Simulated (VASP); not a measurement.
# La2Si2NiO2 (an interface model) in VASP: further runs

La2Si2NiO2 (an interface model) is run at these levels: PBE; tasks: single point.

All numbers are computed with VASP 6.6.1; they aren't measurements. Logs are shortened: lines on timing, memory, paths and dates and some standing lists are left out, and cuts for length are marked.

## Step 1: The cell of the first run

The cell holds layers of an interface, 7 atoms: a = 3.952 Å, b = 3.952 Å, c = 19.310 Å, α = 90.00°, β = 90.00°, γ = 120.00°.

## Step 2: Single point, PBE

The input, INCAR:

```
ALGO     = Normal         # electronic algorithm
DIPOL    = 0.5 0.5 0.505
EDIFF    = 1E-6           # SCF threshold, eV
ENCUT    = 520            # plane-wave cutoff, eV
GGA      = PE             # functional
GGA_COMPAT= F            
IDIPOL   = 3            
ISIF     = 2              # what is computed and relaxed
ISMEAR   = 1              # smearing method
LASPH    = T              # aspherical terms in the spheres
LCHARG   = F              # write CHGCAR
LDIPOL   = T            
LMAXMIX  = 6              # l up to which the mixer works
LREAL    = F              # projectors in reciprocal space
LWAVE    = F              # write WAVECAR
NBANDS   = 35             # bands
NELM     = 200            # most SCF steps
NELMDL   = -8           
PREC     = Accurate       # precision mode
SIGMA    = 0.1            # smearing width, eV
```

The input, KPOINTS:

```
k-points
0
Gamma
  8 8 1
```

The input, POSCAR:

```
La2Si2NiO2
1.0
    3.9524619128      0.0000000000      0.0000000000
   -1.9762309564      3.4229324240      0.0000000000
    0.0000000000      0.0000000000     19.3104678207
O La Si Ni
2 2 2 1
Direct
    0.3333333333      0.6666666667      0.3163949385
    0.0000000000      0.0000000000      0.4270319187
    0.6666666667      0.3333333333      0.3478581279
    0.3333333333      0.6666666667      0.5078466182
    1.0000000000      0.0000000000      0.6126934623
    0.3333333333      0.6666666667      0.6773638331
    0.6666666667      0.3333333333      0.6426500885
```

Potentials or basis: VASP PAW PBE potentials, release 64 (O, La, Si, Ni).

The run is started by

```
$ cat potpaw_PBE.64/O/POTCAR potpaw_PBE.64/La/POTCAR potpaw_PBE.64/Si/POTCAR potpaw_PBE.64/Ni/POTCAR > POTCAR
$ mpirun -np 1 vasp_std > vasp.out
```

OUTCAR:

```text
EDIFF = 1E-6
   ENCUT = 520
   GGA = PE
   ISIF = 2
   ISMEAR = 1
   LASPH = T
   LREAL = F
   NELM = 200
   NELMDL = -8
   PREC = Accurate

 ion  position               nearest neighbor table
   1  0.333  0.667  0.316-   3 2.36   3 2.36   3 2.36
   2  0.000  0.000  0.427-   3 2.75   3 2.75   3 2.75   4 2.76   4 2.76   4 2.76
   3  0.667  0.333  0.348-   1 2.36   1 2.36   1 2.36   2 2.75   2 2.75   2 2.75
   4  0.333  0.667  0.508-   2 2.76   2 2.76   2 2.76   5 3.05   5 3.05   5 3.05   6 3.27
   5  0.000  0.000  0.613-   7 2.35   7 2.35   7 2.35   6 2.60   6 2.60   6 2.60   4 3.05   4 3.05
                             4 3.05
   6  0.333  0.667  0.677-   7 2.38   7 2.38   7 2.38   5 2.60   5 2.60   5 2.60   4 3.27
   7  0.667  0.333  0.643-   5 2.35   5 2.35   5 2.35   6 2.38   6 2.38   6 2.38

  LATTYP: Found a hexagonal cell.
 ALAT       =     3.9524619128
 C/A-ratio  =     4.8856809368

  Lattice vectors:

 A1 = (   3.9524619128,   0.0000000000,   0.0000000000)
 A2 = (  -1.9762309564,   3.4229324240,   0.0000000000)
 A3 = (   0.0000000000,   0.0000000000,  19.3104678207)

Analysis of symmetry for initial positions (statically):
=====================================================================
 Subroutine PRICEL returns:
 Original cell was already a primitive cell.

 Routine SETGRP: Setting up the symmetry group for a
 hexagonal supercell.

 Subroutine GETGRP returns: Found  6 space group operations
 (whereof  6 operations were pure point group operations)
 out of a pool of 24 trial point group operations.

The static configuration has the point symmetry C_3v.

Analysis of symmetry for dynamics (positions and initial velocities):
=====================================================================
 Subroutine PRICEL returns:
 Original cell was already a primitive cell.

 Routine SETGRP: Setting up the symmetry group for a
 hexagonal supercell.

 Subroutine GETGRP returns: Found  6 space group operations
 (whereof  6 operations were pure point group operations)
 out of a pool of 24 trial point group operations.

The dynamic configuration has the point symmetry C_3v.

 Subroutine INISYM returns: Found  6 space group operations
 (whereof  6 operations are pure point group operations),
 and found     1 'primitive' translations

----------------------------------------------------------------------------------------

                                     Primitive cell

  volume of cell :     261.2515

  direct lattice vectors                    reciprocal lattice vectors
     3.952461913  0.000000000  0.000000000     0.253006866  0.146073582  0.000000000
    -1.976230956  3.422932424  0.000000000     0.000000000  0.292147164  0.000000000
     0.000000000  0.000000000 19.310467821     0.000000000  0.000000000  0.051785384

  length of vectors
     3.952461913  3.952461913 19.310467821     0.292147164  0.292147164  0.051785384

  position of ions in fractional coordinates (direct lattice)
     0.333333333  0.666666667  0.316394938
     0.000000000  0.000000000  0.427031919
     0.666666667  0.333333333  0.347858128
     0.333333333  0.666666667  0.507846618
     0.000000000  0.000000000  0.612693462
     0.333333333  0.666666667  0.677363833
     0.666666667  0.333333333  0.642650088

  ion indices of the primitive-cell ions
   primitive index   ion index
                 1           1
                 2           2
                 3           3
                 4           4
                 5           5
                 6           6
                 7           7

----------------------------------------------------------------------------------------

 KPOINTS: k-points

Automatic generation of k-mesh.
 Grid dimensions read from file:
 generate k-points for:    8    8    1

 Generating k-lattice:

  Cartesian coordinates                     Fractional coordinates (reciprocal lattice)
     0.031625858  0.018259198  0.000000000     0.125000000  0.000000000  0.000000000
     0.000000000  0.036518395  0.000000000     0.000000000  0.125000000  0.000000000
     0.000000000  0.000000000  0.051785384     0.000000000  0.000000000  1.000000000

  Length of vectors
     0.036518395  0.036518395  0.051785384

  Shift w.r.t. Gamma in fractional coordinates (k-lattice)
     0.000000000  0.000000000  0.000000000

 Subroutine IBZKPT returns following result:
 ===========================================

 Found     10 irreducible k-points:

 Following reciprocal coordinates:
            Coordinates               Weight
  0.000000  0.000000  0.000000      1.000000
  0.125000  0.000000  0.000000      6.000000
  0.250000  0.000000  0.000000      6.000000
  0.375000  0.000000  0.000000      6.000000
  0.500000  0.000000  0.000000      3.000000
  0.125000  0.125000  0.000000      6.000000
  0.250000  0.125000  0.000000     12.000000
  0.375000  0.125000  0.000000     12.000000
  0.250000  0.250000  0.000000      6.000000
  0.375000  0.250000  0.000000      6.000000
   k-points           NKPTS =     10   k-points in BZ     NKDIM =     10   number of bands    NBANDS=     35
   number of dos      NEDOS =    301   number of ions     NIONS =      7
   total plane-waves  NPLWV = 129600
   dimension x,y,z NGX =    30 NGY =   30 NGZ =  144
   dimension x,y,z NGXF=    60 NGYF=   60 NGZF=  288
   ions per type =               2   2   2   1
   NGX,Y,Z   is equivalent  to a cutoff of  12.62, 12.62, 12.40 a.u.
   NGXF,Y,Z  is equivalent  to a cutoff of  25.24, 25.24, 24.79 a.u.
 SYSTEM =  unknown system
   PREC   = accura    normal or accurate (medium, high low for compatibility)
   ISTART =      0    job   : 0-new  1-cont  2-samecut
   ICHARG =      2    charge: 1-file 2-atom 10-const
   ISPIN  =      1    spin polarized calculation?
   LNONCOLLINEAR =      F non collinear calculations
   LSORBIT =      F    spin-orbit coupling
   LASPH  =      T    aspherical Exc in radial PAW
   ENCUT  =  520.0 eV  38.22 Ry    6.18 a.u.   7.35  7.35 35.90*2*pi/ulx,y,z
   NELM   =    200;   NELMIN=  2; NELMDL= -8     # of ELM steps
   EDIFF  = 0.1E-05   stopping-criterion for ELM
   LREAL  =      F    real-space projection
   EDIFFG = 0.1E-04   stopping-criterion for IOM
   NSW    =      0    number of steps for IOM
   IBRION =     -1    ionic relax: 0-MD 1-quasi-New 2-CG
   NFREE  =      0    steps in history (QN), initial steepest desc. (CG)
   ISIF   =      2    stress and relaxation
   ISYM   =      2    0-nonsym 1-usesym 2-fastsym
   POTIM  = 0.5000    time-step for ionic-motion
   TEBEG  =    0.0;   TEEND  =   0.0 temperature during run
   PSTRESS=    0.0 pullay stress
   NELECT =      52.0000    total number of electrons
   NUPDOWN=      -1.0000    fix difference up-down
   EMIN   =  10.00;   EMAX   =-10.00  energy-range for DOS
   EFERMI =   0.00;   METHOD = LEGACY
   ISMEAR =     1;   SIGMA  =   0.10  broadening in eV -4-tet -1-fermi 0-gaus
   EFERMI_NEDOS =   21; number of points for ismear=-14 and -15
   IALGO  =     38    algorithm
   IMIX   =      4    mixing-type and parameters
     AMIX     =   0.40;   BMIX     =  1.00
     AMIX_MAG =   1.60;   BMIX_MAG =  1.00
  volume/ion in A,a.u.               =      37.32       251.86
  Fermi-wavevector in a.u.,A,eV,Ry     =   0.955850  1.806294 12.430948  0.913649
  Thomas-Fermi vector in A             =   2.084725
   LORBIT       =      0    0 simple, 1 ext, 2 COOP (PROOUT), +10 PAW based schemes
   GGA     = PE    functional components
   LHFCALC =     F    Hartree Fock is set to
   AEXX    =    0.0000 exact exchange contribution
   IVDW    =     0    specifies the selected vdW correction
   LEPSILON=     F    determine dielectric tensor
   LRPA    =     F    only Hartree local field effects (RPA)
 non-spin polarized calculation
 Methfessel and Paxton  Order N= 1 SIGMA  =   0.10
  energy-cutoff  :      520.00
  volume of cell :      261.25
 maximum number of plane-waves:      7061
 NGX is ok and might be reduce to    30
   NGX = 15   NGY = 15   NGZ = 71

 dipolmoment           0.000000      0.000000     -0.020587 electrons x Angstroem

 number of electron      51.9999986 magnetization

 dipolmoment           0.000000      0.000000      0.167641 electrons x Angstroem

 Free energy of the ion-electron system (eV)
  ---------------------------------------------------
  ext. energy  EPLUGINS =         0.00000000
  ---------------------------------------------------
  free energy    TOTEN  =       -47.65251576 eV

  energy without entropy =      -47.65388228  energy(sigma->0) =      -47.65297127

 E-fermi :   2.2220     XC(G=0):  -5.6590

 val. band max:        1.8319763404   @ k =   0.1250   0.1250   0.0000
 cond. band min:       2.2533000849   @ k =   0.3750   0.2500   0.0000
 fundamental gap:      0.4213237446
 Fermi energy:         2.2220044847

 k-point     1 :       0.0000    0.0000    0.0000
  band No.  band energies     occupation
      1     -30.9017      2.00000
      2     -30.7539      2.00000
      3     -16.7019      2.00000
      4     -16.1835      2.00000
      5     -14.4475      2.00000
      6     -14.2807      2.00000
[... 27 lines left out ...]
     34       3.8144     -0.00000
     35       4.2327      0.00000

 k-point     2 :       0.1250    0.0000    0.0000
  band No.  band energies     occupation
      1     -30.8884      2.00000
      2     -30.7390      2.00000
      3     -16.6667      2.00000
      4     -16.4720      2.00000
      5     -14.5819      2.00000
      6     -14.3612      2.00000
[... 27 lines left out ...]
     34       3.8995     -0.00000
     35       4.1570     -0.00000
[... 264 lines left out ...]
     34       4.0641     -0.00000
     35       4.0932     -0.00000

 k-point    10 :       0.3750    0.2500    0.0000
  band No.  band energies     occupation
      1     -30.8030      2.00000
      2     -30.6364      2.00000
      3     -17.5953      2.00000
      4     -16.6040      2.00000
      5     -14.9060      2.00000
      6     -14.6861      2.00000
[... 27 lines left out ...]
     34       4.0799     -0.00000
     35       4.0935     -0.00000

------------------------ aborting loop because EDIFF is reached ----------------------------------------

 vacuum level on the upper side and lower side of the slab       (xc-potential included)         0.987        -1.105

  FORCE on cell =-STRESS in cart. coord.  units (eV):
  Direction    XX          YY          ZZ          XY          YZ          ZX
  --------------------------------------------------------------------------------------
  -------------------------------------------------------------------------------------
  Total       -6.8862285     -6.8862285     -0.1718229     -0.0000000      0.0000000      0.0000000
  in kB      -42.2311782    -42.2311782     -1.0537384     -0.0000000      0.0000000      0.0000000
  external PRESSURE =     -28.5053649 kB  Pullay stress =       0.0000000 kB

 VOLUME and BASIS-vectors are now :
 -----------------------------------------------------------------------------
  energy-cutoff  :      520.00
  volume of cell :      261.25
      direct lattice vectors                 reciprocal lattice vectors
     3.952461913  0.000000000  0.000000000     0.253006866  0.146073582  0.000000000
    -1.976230956  3.422932424  0.000000000     0.000000000  0.292147164  0.000000000
     0.000000000  0.000000000 19.310467821     0.000000000  0.000000000  0.051785384

 POSITION                                       TOTAL-FORCE (eV/Angst)
 -----------------------------------------------------------------------------------
     -0.00000      2.28195      6.10973        -0.000000     -0.000000     -0.017641
      0.00000      0.00000      8.24619         0.000000      0.000000      0.014095
      1.97623      1.14098      6.71730        -0.000000      0.000000     -0.001055
     -0.00000      2.28195      9.80676         0.000000      0.000000      0.069586
      0.00000      0.00000     11.83140        -0.000000      0.000000     -0.011435
     -0.00000      2.28195     13.08021         0.000000      0.000000     -0.033141
      1.97623      1.14098     12.40987        -0.000000      0.000000     -0.020409
 -----------------------------------------------------------------------------------
    total drift:                                0.000001     -0.000000      0.007821

  FREE ENERGIE OF THE ION-ELECTRON SYSTEM (eV)
  ---------------------------------------------------
  free  energy   TOTEN  =       -47.6525157612 eV

  energy  without entropy=      -47.6538822815  energy(sigma->0) =      -47.65297127

 vacuum level on the upper side and lower side of the slab         6.812         4.658
```

Run time: 7.9 min. Hardware: 1 thread of Intel Xeon 8481C, shared host; peak memory 0.44 GiB.

What came out:

```yaml
Free_energy: -47.6525 eV
Largest_force: 0.070 eV/Å
Band_gap_on_the_k_mesh: zero (bands 26 and 27 overlap by 0.14 eV)
```

Forces on the atoms (eV/Å):
```
O    0.000  0.000 -0.018
O    0.000  0.000  0.014
La   0.000  0.000 -0.001
La   0.000  0.000  0.070
Si   0.000  0.000 -0.011
Si   0.000  0.000 -0.033
Ni   0.000  0.000 -0.020
```

Levels at points of the mesh, in eV from the Fermi level:
```tsv
k point	band 24	band 25	band 26	band 27	band 28	band 29
(0.00, 0.00, 0.00)	-0.52	0.17	0.17	0.39	1.07	1.07
(0.50, 0.00, 0.00)	-2.30	-1.98	-1.09	0.04	0.94	1.45
```

Caveat: spin-orbit coupling is left out, which moves the levels of the heavy elements.

[end of part 1 of 2]

The gap in the log of VASP goes by the Fermi energy; the results here count the filled bands.